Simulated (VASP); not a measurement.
Here is a VASP 6.6.1 calculation.

The input POSCAR:

```
LiBr
1.0
    0.0000000000      2.7134744969      2.7134744969
    2.7134744969      0.0000000000      2.7134744969
    2.7134744969      2.7134744969      0.0000000000
Br Li
1 1
Direct
    0.5000000000      0.5000000000      0.5000000000
    0.0000000000      0.0000000000      0.0000000000
```

Contents of INCAR.step1:

```
ALGO     = Normal         # electronic algorithm
EDIFF    = 1E-5           # SCF threshold, eV
ENCUT    = 830            # plane-wave cutoff, eV
GGA      = PE             # functional
GGA_COMPAT= F            
ISMEAR   = -1             # smearing method
LASPH    = T              # aspherical terms in the spheres
LCHARG   = F              # write CHGCAR
LREAL    = F              # projectors in reciprocal space
LWAVE    = T              # write WAVECAR
NBANDS   = 12             # bands
NELM     = 120            # most SCF steps
PREC     = Accurate       # precision mode
SIGMA    = 0.05           # smearing width, eV
```

INCAR.step2

```
ALGO     = Normal         # electronic algorithm
EDIFF    = 1E-6           # SCF threshold, eV
ENCUT    = 830            # plane-wave cutoff, eV
GGA_COMPAT= F            
ISIF     = 2              # what is computed and relaxed
ISMEAR   = -1             # smearing method
ISTART   = 1            
LASPH    = T              # aspherical terms in the spheres
LCHARG   = F              # write CHGCAR
LMIXTAU  = T            
LREAL    = F              # projectors in reciprocal space
LWAVE    = F              # write WAVECAR
METAGGA  = R2SCAN         # meta-GGA
NBANDS   = 12             # bands
NELM     = 120            # most SCF steps
PREC     = Accurate       # precision mode
SIGMA    = 0.05           # smearing width, eV
```

KPOINTS

```
k-points
0
Gamma
  8 8 8
```

Potentials or basis: VASP PAW PBE potentials, release 64 (Br, Li_sv).

Command:

```sh
$ cat potpaw_PBE.64/Br/POTCAR potpaw_PBE.64/Li_sv/POTCAR > POTCAR
$ cp INCAR.step1 INCAR
$ mpirun -np 1 vasp_std > vasp.out
$ cp INCAR.step2 INCAR
$ mpirun -np 1 vasp_std > vasp.out
```

(1) Predict the pressure.

(2) Estimate the band gap on the k mesh.

Answers

(1) 0.4 GPa.

(2) 6.08 eV.

Caveat: the PAW data sets were made with another functional, which shifts forces and pressure a little.

Cost: the r2SCAN single point behind this (2 atoms in its input) took 3 min (wall time) on one MPI rank of Intel Xeon 8259CL. The host was shared, so the time is rough.
